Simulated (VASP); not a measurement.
A run of VASP 6.6.1:

Contents of INCAR:

```
SYSTEM = NiO
PREC = Accurate ; ENCUT = 520
EDIFF = 1E-6 ; ISMEAR = -1
SIGMA = 0.05 ; LREAL = .False.
LASPH = .True. ; NELM = 150
ALGO = Normal ; ISIF = 2
LWAVE = .False. ; LCHARG = .True.
ISPIN = 2 ; MAGMOM = 2 2 0 0
LORBIT = 11 ; LMAXMIX = 4
LDAU = .True. ; LDAUTYPE = 2
LDAUL = 2 -1 ; LDAUU = 6.9 0
LDAUJ = 0 0 ; LDAUPRINT = 1
GGA = PE ; LELF = .True.
LVHAR = .True. ; NBANDS = 28
```

Contents of KPOINTS:

```
regular mesh
0
Gamma
  8 8 4
  0 0 0
```

The input POSCAR:

```
NiO
1.0
    0.0000000000      2.0993200000      2.0993200000
    2.0993200000      0.0000000000      2.0993200000
    4.1986400000      4.1986400000      0.0000000000
Ni O
2 2
Direct
    0.0000000000      0.0000000000      0.0000000000
    0.0000000000      0.0000000000      0.5000000000
    0.5000000000      0.5000000000      0.2500000000
    0.5000000000      0.5000000000      0.7500000000
```

Potentials or basis: VASP PAW PBE potentials, release 64 (Ni, O).

The run is started by

```sh
$ cat potpaw_PBE.64/Ni/POTCAR potpaw_PBE.64/O/POTCAR > POTCAR
$ mpirun -np 1 vasp_std > vasp.out
```

Hardware: 1 thread of Intel(R) Xeon(R) Platinum 8488C (Sapphire Rapids), on a shared host.

How long does it take, and how much memory?

Wall time 93 s on 1 thread of Intel(R) Xeon(R) Platinum 8488C (Sapphire Rapids) (shared host), peak memory 0.22 GiB. Counts: scf iterations 16, k points 35.
